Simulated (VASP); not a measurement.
The system is Sn.

```
Sn
1.0
     0.00000    3.23334    3.23334
     3.23334    0.00000    3.23334
     3.23334    3.23334    0.00000
Sn
2
Direct
  0.75000 0.75000 0.75000
  0.50000 0.50000 0.50000
```

This isn't the form of Sn at room conditions, which is tetragonal (white tin).

| Item | Value |
| --- | --- |
| Program | VASP 6.6.1 |
| Task | relaxation of cell and atoms |
| Functional | PBEsol |
| Potentials or basis | VASP PAW PBE potentials, release 64 (Sn_d) |
| Cutoff | 600 eV |
| k mesh | 7 × 7 × 7 |
| Occupations | fermi-dirac, width 0.05 eV |
| Spin | no spin polarisation |

At the start: pressure 1.5 GPa; volume 33.80 Å³/atom.

Question: How do energy, volume and symmetry change on relaxing?

Answer: Over 3 steps the energy falls by 5.3 meV/atom and the volume is 34.96 Å³/atom (+3.4 %); space group Fd-3m (No. 227, to 0.1 Å) before and after.

Step by step:
```csv
step,energy change (eV),largest force (eV/Å),pressure (GPa),volume (Å³)
1,0.0000,0.0000,1.52,67.61
2,-0.0092,0.0000,-0.49,70.78
3,-0.0105,0.0000,-0.01,69.91
```

Final structure:
```
CELL_PARAMETERS angstrom
0.00000 3.26968 3.26968
3.26968 0.00000 3.26968
3.26968 3.26968 0.00000
ATOMIC_POSITIONS crystal
Sn 0.75000 0.75000 0.75000
Sn 0.50000 0.50000 0.50000
```

Caveat: the PAW data sets were made with another functional, which shifts forces and pressure a little.

Time and hardware: the PBEsol cell relaxation behind this (2 atoms in its input) took 53 s of wall time on one MPI rank of Intel Xeon Platinum 8488C (Sapphire Rapids). Launch command: `mpirun -np 1 vasp_std > vasp.out`. The host was shared, so the time is rough.
